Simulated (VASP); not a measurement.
# B13N12 (a cell with a defect) in VASP: further runs

The runs below take B13N12 (a cell with a defect) through single point, with PBEsol, r2SCAN.

Everything below comes from runs of VASP 6.6.1. Logs are shortened: lines on timing, memory, paths and dates and some standing lists are left out, and cuts for length are marked.

## (1) The cell of the first run

The cell holds a defect, 25 atoms: a = 5.099 Å, b = 5.099 Å, c = 7.649 Å, α = 60.00°, β = 60.00°, γ = 60.00°.

## (2) Single point, PBEsol

File INCAR:

```
  PREC = Accurate
  ENCUT = 520
  EDIFF = 1E-6
  ISMEAR = -1
  SIGMA = 0.05
  LREAL = False
  LASPH = True
  NELM = 120
  ALGO = Normal
  ISIF = 2
  LWAVE = False
  LCHARG = False
  GGA = PS
  NELECT = 98.0
  ISYM = 0
  NBANDS = 68
  GGA_COMPAT = False
```

File KPOINTS:

```
Automatic mesh
0
Gamma
  1 1 1
  0.25 0.25 0.25
```

File POSCAR:

```
B13N12
1.0
    0.0000000000      3.6057950000      3.6057950000
    3.6057950000      0.0000000000      3.6057950000
    5.4086930000      5.4086930000      0.0000000000
B N
13 12
Direct
    0.9886470000      0.0039300000      0.0045710000
    0.9778670000      0.9668420000      0.6883850000
    0.5047780000      0.5026010000      0.3343880000
    0.9996770000      0.0039680000      0.3357330000
    0.4888350000      0.5002250000      0.0101330000
    0.5022960000      0.4945050000      0.6705480000
    0.9918820000      0.4940250000      0.0114820000
    0.5096480000      0.9916050000      0.3346210000
    0.9769130000      0.5117010000      0.6851640000
    0.4925020000      0.9981470000      0.0064700000
    0.9412220000      0.5825620000      0.3263020000
    0.5008610000      0.9964810000      0.6705680000
    0.0805970000      0.3097130000      0.5120720000
    0.1217700000      0.1246690000      0.0885820000
    0.1240940000      0.1286050000      0.7450340000
    0.6033240000      0.6390000000      0.4232570000
    0.1544980000      0.0795840000      0.4278950000
    0.6205940000      0.6256630000      0.0896020000
    0.6154440000      0.6296860000      0.7589040000
    0.1151480000      0.6307450000      0.0890950000
    0.6313710000      0.1253760000      0.4217020000
    0.1219920000      0.6126620000      0.7649020000
    0.6213970000      0.1298460000      0.0857170000
    0.1372880000      0.6278930000      0.4197750000
    0.6178850000      0.1200820000      0.7571750000
```

Potentials or basis: VASP PAW PBE potentials, release 64 (B, N).

The run is started by

```bash
$ cat potpaw_PBE.64/B/POTCAR potpaw_PBE.64/N/POTCAR > POTCAR
$ mpirun -np 1 vasp_std > vasp.out
```

OUTCAR:

```text
PREC = Accurate
   ENCUT = 520
   EDIFF = 1E-6
   ISMEAR = -1
   LREAL = False
   LASPH = True
   NELM = 120
   ISIF = 2
   GGA = PS
   NELECT = 98.0
   ISYM = 0

 ion  position               nearest neighbor table
   1  0.989  0.004  0.005-  23 1.53  20 1.55  14 1.58  15 1.62
   2  0.978  0.967  0.688-  22 1.48  25 1.51  17 1.64  15 1.65  13 1.73
   3  0.505  0.503  0.334-  18 1.53  24 1.53  16 1.54  21 1.57
   4  1.000  0.004  0.336-  21 1.53  14 1.54  17 1.55  24 1.57
   5  0.489  0.500  0.010-  23 1.54  20 1.56  18 1.57  19 1.57
   6  0.502  0.495  0.671-  16 1.55  25 1.56  22 1.58  19 1.59
   7  0.992  0.494  0.011-  14 1.54  22 1.54  18 1.55  20 1.57
   8  0.510  0.992  0.335-  16 1.47  17 1.49  23 1.56  21 1.61  11 2.14
   9  0.977  0.512  0.685-  19 1.51  22 1.53  15 1.60  24 1.66  13 1.79
  10  0.493  0.998  0.006-  14 1.54  18 1.55  25 1.56  23 1.58
  11  0.941  0.583  0.326-  16 1.43  20 1.52  13 1.58  24 1.64   8 2.14
  12  0.501  0.996  0.671-  19 1.53  25 1.54  21 1.55  15 1.57
  13  0.081  0.310  0.512-  17 1.42  24 1.53  11 1.58  15 1.62   2 1.73   9 1.79
  14  0.122  0.125  0.089-   7 1.54  10 1.54   4 1.54   1 1.58
  15  0.124  0.129  0.745-  12 1.57   9 1.60  13 1.62   1 1.62   2 1.65
  16  0.603  0.639  0.423-  11 1.43   8 1.47   3 1.54   6 1.55
  17  0.154  0.080  0.428-  13 1.42   8 1.49   4 1.55   2 1.64
  18  0.621  0.626  0.090-   3 1.53   7 1.55  10 1.55   5 1.57
  19  0.615  0.630  0.759-   9 1.51  12 1.53   5 1.57   6 1.59
  20  0.115  0.631  0.089-  11 1.52   1 1.55   5 1.56   7 1.57
  21  0.631  0.125  0.422-   4 1.53  12 1.55   3 1.57   8 1.61
  22  0.122  0.613  0.765-   2 1.48   9 1.53   7 1.54   6 1.58
  23  0.621  0.130  0.086-   1 1.53   5 1.54   8 1.56  10 1.58
  24  0.137  0.628  0.420-  13 1.53   3 1.53   4 1.57  11 1.64   9 1.66
  25  0.618  0.120  0.757-   2 1.51  12 1.54  10 1.56   6 1.56

IMPORTANT INFORMATION: All symmetrisations will be switched off!
NOSYMM: (Re-)initialisation of all symmetry stuff for point group C_1.

----------------------------------------------------------------------------------------

                                     Primitive cell

  volume of cell :     140.6450

  direct lattice vectors                    reciprocal lattice vectors
     0.000000000  3.605795000  3.605795000    -0.138665676  0.138665676  0.138665676
     3.605795000  0.000000000  3.605795000     0.138665676 -0.138665676  0.138665676
     5.408693000  5.408693000  0.000000000     0.092443775  0.092443775 -0.092443775

  length of vectors
     5.099364192  5.099364192  7.649046995     0.240175996  0.240175996  0.160117316

  position of ions in fractional coordinates (direct lattice)
     0.988647000  0.003930000  0.004571000
     0.977867000  0.966842000  0.688385000
     0.504778000  0.502601000  0.334388000
     0.999677000  0.003968000  0.335733000
     0.488835000  0.500225000  0.010133000
     0.502296000  0.494505000  0.670548000
[... 17 lines left out ...]
     0.137288000  0.627893000  0.419775000
     0.617885000  0.120082000  0.757175000

  ion indices of the primitive-cell ions
   primitive index   ion index
                 1           1
                 2           2
                 3           3
                 4           4
                 5           5
                 6           6
[... 17 lines left out ...]
                24          24
                25          25

----------------------------------------------------------------------------------------

 KPOINTS: Automatic mesh

Automatic generation of k-mesh.
 Grid dimensions read from file:
 generate k-points for:    1    1    1

 Generating k-lattice:

  Cartesian coordinates                     Fractional coordinates (reciprocal lattice)
    -0.138665676  0.138665676  0.138665676     1.000000000  0.000000000  0.000000000
     0.138665676 -0.138665676  0.138665676     0.000000000  1.000000000  0.000000000
     0.092443775  0.092443775 -0.092443775     0.000000000  0.000000000  1.000000000

  Length of vectors
     0.240175996  0.240175996  0.160117316

  Shift w.r.t. Gamma in fractional coordinates (k-lattice)
     0.250000000  0.250000000  0.250000000

 Subroutine IBZKPT returns following result:
 ===========================================

 Found      1 irreducible k-points:

 Following reciprocal coordinates:
            Coordinates               Weight
  0.250000  0.250000  0.250000      2.000000
   k-points           NKPTS =      1   k-points in BZ     NKDIM =      1   number of bands    NBANDS=     68
   number of dos      NEDOS =    301   number of ions     NIONS =     25
   total plane-waves  NPLWV =  96000
   dimension x,y,z NGX =    40 NGY =   40 NGZ =   60
   dimension x,y,z NGXF=    80 NGYF=   80 NGZF=  120
   ions per type =              13  12
   NGX,Y,Z   is equivalent  to a cutoff of  13.04, 13.04, 13.04 a.u.
   NGXF,Y,Z  is equivalent  to a cutoff of  26.08, 26.08, 26.08 a.u.
 SYSTEM =  unknown system
   PREC   = accura    normal or accurate (medium, high low for compatibility)
   ISTART =      0    job   : 0-new  1-cont  2-samecut
   ICHARG =      2    charge: 1-file 2-atom 10-const
   ISPIN  =      1    spin polarized calculation?
   LNONCOLLINEAR =      F non collinear calculations
   LSORBIT =      F    spin-orbit coupling
   LASPH  =      T    aspherical Exc in radial PAW
   ENCUT  =  520.0 eV  38.22 Ry    6.18 a.u.   9.48  9.48 14.22*2*pi/ulx,y,z
   NELM   =    120;   NELMIN=  2; NELMDL= -5     # of ELM steps
   EDIFF  = 0.1E-05   stopping-criterion for ELM
   LREAL  =      F    real-space projection
   EDIFFG = 0.1E-04   stopping-criterion for IOM
   NSW    =      0    number of steps for IOM
   IBRION =     -1    ionic relax: 0-MD 1-quasi-New 2-CG
   NFREE  =      0    steps in history (QN), initial steepest desc. (CG)
   ISIF   =      2    stress and relaxation
   ISYM   =      0    0-nonsym 1-usesym 2-fastsym
   POTIM  = 0.5000    time-step for ionic-motion
   TEBEG  =    0.0;   TEEND  =   0.0 temperature during run
   PSTRESS=    0.0 pullay stress
   NELECT =      98.0000    total number of electrons
   NUPDOWN=      -1.0000    fix difference up-down
   EMIN   =  10.00;   EMAX   =-10.00  energy-range for DOS
   EFERMI =   0.00;   METHOD = LEGACY
   ISMEAR =    -1;   SIGMA  =   0.05  broadening in eV -4-tet -1-fermi 0-gaus
   EFERMI_NEDOS =   21; number of points for ismear=-14 and -15
   IALGO  =     38    algorithm
   IMIX   =      4    mixing-type and parameters
     AMIX     =   0.40;   BMIX     =  1.00
     AMIX_MAG =   1.60;   BMIX_MAG =  1.00
  volume/ion in A,a.u.               =       5.63        37.96
  Fermi-wavevector in a.u.,A,eV,Ry     =   1.451361  2.742674 28.659968  2.106448
  Thomas-Fermi vector in A             =   2.568867
   LORBIT       =      0    0 simple, 1 ext, 2 COOP (PROOUT), +10 PAW based schemes
   GGA     = PS    functional components
   LHFCALC =     F    Hartree Fock is set to
   AEXX    =    0.0000 exact exchange contribution
   IVDW    =     0    specifies the selected vdW correction
   LEPSILON=     F    determine dielectric tensor
   LRPA    =     F    only Hartree local field effects (RPA)
 non-spin polarized calculation
  energy-cutoff  :      520.00
  volume of cell :      140.65
 maximum number of plane-waves:      3786
 NGX is ok and might be reduce to    40

 number of electron      98.0000003 magnetization

 Free energy of the ion-electron system (eV)
  ---------------------------------------------------
  ext. energy  EPLUGINS =         0.00000000
  ---------------------------------------------------
  free energy    TOTEN  =      -222.50900255 eV

  energy without entropy =     -222.50900255  energy(sigma->0) =     -222.50900255

 E-fermi :  11.4630     XC(G=0): -13.1820

 val. band max:       10.2421650037   @ k =   0.2500   0.2500   0.2500
 cond. band min:      12.8860109877   @ k =   0.2500   0.2500   0.2500
 fundamental gap:      2.6438459840
 Fermi energy:        11.4630324417

 k-point     1 :       0.2500    0.2500    0.2500
  band No.  band energies     occupation
      1     -12.6706      2.00000
      2     -10.3972      2.00000
      3     -10.1383      2.00000
      4      -9.8913      2.00000
      5      -8.8796      2.00000
      6      -8.7313      2.00000
[... 53 lines left out ...]
     60      16.9487      0.00000
     61      17.1282      0.00000
 [bands above 61 left out]

------------------------ aborting loop because EDIFF is reached ----------------------------------------

  FORCE on cell =-STRESS in cart. coord.  units (eV):
  Direction    XX          YY          ZZ          XY          YZ          ZX
  --------------------------------------------------------------------------------------
  -------------------------------------------------------------------------------------
  Total       16.3332091     16.5980069     -2.4111748    -29.3344645      2.9621951      3.7694529
  in kB      186.0620126    189.0784929    -27.4672310   -334.1676125     33.7442554     42.9402442
  external PRESSURE =     115.8910915 kB  Pullay stress =       0.0000000 kB

 VOLUME and BASIS-vectors are now :
 -----------------------------------------------------------------------------
  energy-cutoff  :      520.00
  volume of cell :      140.65
      direct lattice vectors                 reciprocal lattice vectors
     0.000000000  3.605795000  3.605795000    -0.138665676  0.138665676  0.138665676
     3.605795000  0.000000000  3.605795000     0.138665676 -0.138665676  0.138665676
     5.408693000  5.408693000  0.000000000     0.092443775  0.092443775 -0.092443775

 POSITION                                       TOTAL-FORCE (eV/Angst)
 -----------------------------------------------------------------------------------
      0.03889      3.58958      3.57903        -0.010718     -0.001868      0.018419
      7.20950      7.24925      7.01222        -0.001053      0.012823      0.010480
      3.62088      3.62873      3.63240        -0.002903      0.000333     -0.000204
      1.83018      5.42051      3.61894        -0.006355      0.009455      0.009345
      1.85852      1.81745      3.56635         0.003942     -0.004121     -0.007683
      5.40987      5.43796      3.59426         0.009819     -0.003516     -0.009157
[... 17 lines left out ...]
      4.53449      2.76547      2.75909         0.014241     -0.014599      0.007182
      4.52832      6.32329      2.66096         0.012747     -0.001446      0.004962
 -----------------------------------------------------------------------------------
    total drift:                               -0.000390     -0.000050      0.000203

  FREE ENERGIE OF THE ION-ELECTRON SYSTEM (eV)
  ---------------------------------------------------
  free  energy   TOTEN  =      -222.5090025463 eV

  energy  without entropy=     -222.5090025463  energy(sigma->0) =     -222.50900255
```

It took 61 s on 1 thread of Intel Xeon (Emerald Rapids), shared host; peak memory 0.27 GiB.

What came out:

```
Free energy   : -222.5090 eV
Largest force : 0.062 eV/Å
```

Forces in eV/Å, atoms in the order of the input:
```
B   -0.011 -0.002  0.018
B   -0.001  0.013  0.010
B   -0.003  0.000  0.000
B   -0.006  0.009  0.009
B    0.004 -0.004 -0.008
B    0.010 -0.004 -0.009
B    0.005  0.015  0.002
B    0.004 -0.006  0.027
B   -0.010  0.004  0.006
B    0.010  0.003 -0.001
B   -0.021 -0.024  0.031
B    0.010 -0.011 -0.009
B    0.021  0.058 -0.010
N   -0.001 -0.008 -0.003
N   -0.001  0.012 -0.014
N    0.005 -0.004 -0.017
N   -0.017 -0.028 -0.020
N   -0.002  0.002  0.002
N   -0.002 -0.002 -0.016
N   -0.008 -0.006 -0.005
N   -0.008 -0.015 -0.004
N   -0.008  0.017  0.004
N    0.004 -0.004 -0.006
N    0.014 -0.015  0.007
N    0.013 -0.001  0.005
```

Caveat: the k points lie up to 1.51 Å⁻¹ apart, too coarse for converged energies, forces and pressures; the cell carries a net charge on a neutralising background, which shifts energy and pressure; the cell is charged against a uniform background, so pressure and absolute levels hang on convention; the PAW data sets were made with another functional, which shifts forces and pressure a little.

(Continued in part 2 of 2.)
